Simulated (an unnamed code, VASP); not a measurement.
## Two plane-wave programs on MoS2

```
S Mo
1.0
     3.14911    0.00000    0.00000
    -1.57456    2.72721    0.00000
     0.00000    0.00000   24.52000
S Mo
2 1
Direct
  0.66667 0.33333 0.31570
  0.66667 0.33333 0.44211
  0.33333 0.66667 0.37904
```

Alike in both runs: task single point; functional PBEsol; dispersion D3(BJ); k mesh 12 × 12 × 1; occupations gaussian, width 0.04 eV; no spin polarisation.

|  | VASP | unnamed code |
| --- | --- | --- |
| version | VASP 6.6.1 | unnamed code |
| potentials or method | VASP PAW PBE potentials, release 64 (S, Mo_sv), cutoff 400 eV | scalar-relativistic, plane waves, PAW |
| valence electrons in the cell | 26 | 26 |

VASP gave:

```
gap on the k mesh at the Fermi level (eV) : 1.77
least direct gap on the mesh (eV)         : 1.77
rms of the force components (eV/Å)        : 0.051
```

**Question.** Estimate the unnamed code's values.

**Answer.** gap on the k mesh at the Fermi level (eV): 1.76; least direct gap on the mesh (eV): 1.76; rms of the force components (eV/Å): 0.050.

VASP's potentials were made for PBE, not for PBEsol, and the unnamed code warns of the same on its side. The unnamed code's warnings: xc potential rough in thin density.

Time and hardware:

|  | VASP | unnamed code |
| --- | --- | --- |
| wall time | not given | 7.2 s |
| run on | 1 core | 2 threads |
| processor | Intel Xeon 8259CL | Intel Xeon Platinum 8259CL (Skylake/Cascade Lake) |
| launch command | `mpirun -np 1 vasp_std > vasp.out` | `dft run input.yaml --threads 2 --pin off --max-ram 5120MiB --backend cpu --events-out ev --progress --plain --runs-dir out` |

Each run was timed once on a host shared with other jobs, which can slow it. A time includes anything else that the run computed. The unnamed code was a development build.
